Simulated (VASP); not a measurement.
Wanted: the native input for a VASP 6.6.1 run.

```yaml
Task: single point
Functional: PBEsol
Potentials_or_basis: VASP PAW PBE potentials, release 64 (Ge_d, Sn_d)
Cutoff: 410 eV
k_mesh: 6 × 6 × 4
Occupations: fermi-dirac, width 0.05 eV
Spin: no spin polarisation
Dipole_correction: no
Further_INCAR_settings: ALGO = Normal; EDIFF = 1e-06; NBANDS = 36
```

The structure of SnGe (an interface model) lies in POSCAR:

```
SnGe
1.0
    2.8377960000      2.8377960000      0.0000000000
   -2.8377960000      2.8377960000      0.0000000000
    0.0000000000      0.0000000000      6.6449936849
Ge Sn
2 2
Direct
    0.0000000000      0.0000000000      0.9893800000
    0.5000000000      0.0000000000      0.2018520000
    0.0000000000      0.5000000000      0.7412740000
    0.5000000000      0.5000000000      0.4499580000
```

These files were run (other wordings do the same):

INCAR

```
SYSTEM = SnGe
ALGO = Normal
EDIFF = 1E-6
ENCUT = 410
GGA = PS
GGA_COMPAT = .FALSE.
ISIF = 2
ISMEAR = -1
LASPH = .TRUE.
LCHARG = .FALSE.
LREAL = .FALSE.
LWAVE = .FALSE.
NBANDS = 36
NELM = 120
PREC = Accurate
SIGMA = 0.05
```

KPOINTS

```
k-points
0
G
  6 6 4
  0 0 0
```

Potentials or basis: VASP PAW PBE potentials, release 64 (Ge_d, Sn_d).

Command:

```console
$ cat potpaw_PBE.64/Ge_d/POTCAR potpaw_PBE.64/Sn_d/POTCAR > POTCAR
$ mpirun -np 1 vasp_std > vasp.out
```

It gave:

```
Pressure               : 3.7 GPa
Largest force          : 0.020 eV/Å
Band gap on the k mesh : zero (band 28 reaches 6.46 eV, above the bottom of band 29 at 5.50 eV)
```

Caveat: the PAW data sets were made with another functional, which shifts forces and pressure a little; spin-orbit coupling is left out, which moves the levels of the heavy elements.

Run time: 2.9 min on 1 thread of Intel Xeon 8259CL (shared host), peak memory 0.25 GiB.
